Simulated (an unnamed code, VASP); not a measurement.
Na2CoHgF6 in VASP and in the unnamed code

```xyz
10
Lattice="0.0000 4.2638 4.2638 4.2638 0.0000 4.2638 4.2638 4.2638 0.0000" Properties=species:S:1:pos:R:3 pbc="T T T"
Na    2.1319    2.1319    2.1319
Na    6.3958    6.3958    6.3958
Co    0.0000    0.0000    0.0000
Hg    4.2638    4.2638    4.2638
F     4.2638    4.2638    1.9053
F     6.6224    4.2638    4.2638
F     4.2638    4.2638    6.6224
F     4.2638    1.9053    4.2638
F     4.2638    6.6224    4.2638
F     1.9053    4.2638    4.2638
```

Alike in both runs: task single point; functional PBEsol; k mesh 8 × 8 × 8; occupations gaussian, width 0.1 eV; collinear spin.

```csv
,VASP,unnamed code
version,VASP 6.6.1,unnamed code
potentials or method,"VASP PAW PBE potentials, release 64 (Na_pv, Co, Hg, F)","scalar-relativistic, plane waves, PAW"
plane-wave cutoff (eV),520,420
valence electrons in the cell,77,97
```

|  | VASP | unnamed code | unnamed code less VASP |
| --- | --- | --- | --- |
| gap on the k mesh at the Fermi level (eV) | none | none | - |
| pressure (GPa) | 0.5 | -3.4 | -3.88 |
| rms of the force components (eV/Å) | 0.338 | 0.148 | -0.1904 |
| net moment per atom (μB) | 0.31 | 0.00 | -0.311 |
| size of the moment on the site where the two differ most (μB) | 2.66 | 0.00 | -2.659 |

The net moments are unlike, so the other rows may belong to different states. VASP's potentials were made for PBE, not for PBEsol. Site moments also hang on the region over which each program counts them. Atom by atom the forces differ by 0.486 eV/Å (rms over components). A gap of «none» marks a metal or a gap that the smearing closes. VASP's potentials hold 77 valence electrons a cell and the unnamed code's 97, so a difference there can come from the potentials and not from the codes. The unnamed code's warnings: look outside group, minimisation memory short, seeded moment not kept.

Neither program's run includes spin-orbit coupling.

Cost of the runs:

|  | VASP | unnamed code |
| --- | --- | --- |
| wall time | not given | 184 s |
| run on | 1 core | 2 threads |
| processor | virtual AMD Turin | AMD EPYC (Zen 3) |
| launch command | `mpirun -np 1 vasp_std > vasp.out` | `dft run input.yaml --threads 2 --pin off --max-ram 3584MiB --backend cpu --events-out ev --progress --plain --runs-dir out` |

Each run was timed once on a host shared with other jobs, which can slow it. A time includes anything else that the run computed. The unnamed code was a development build.
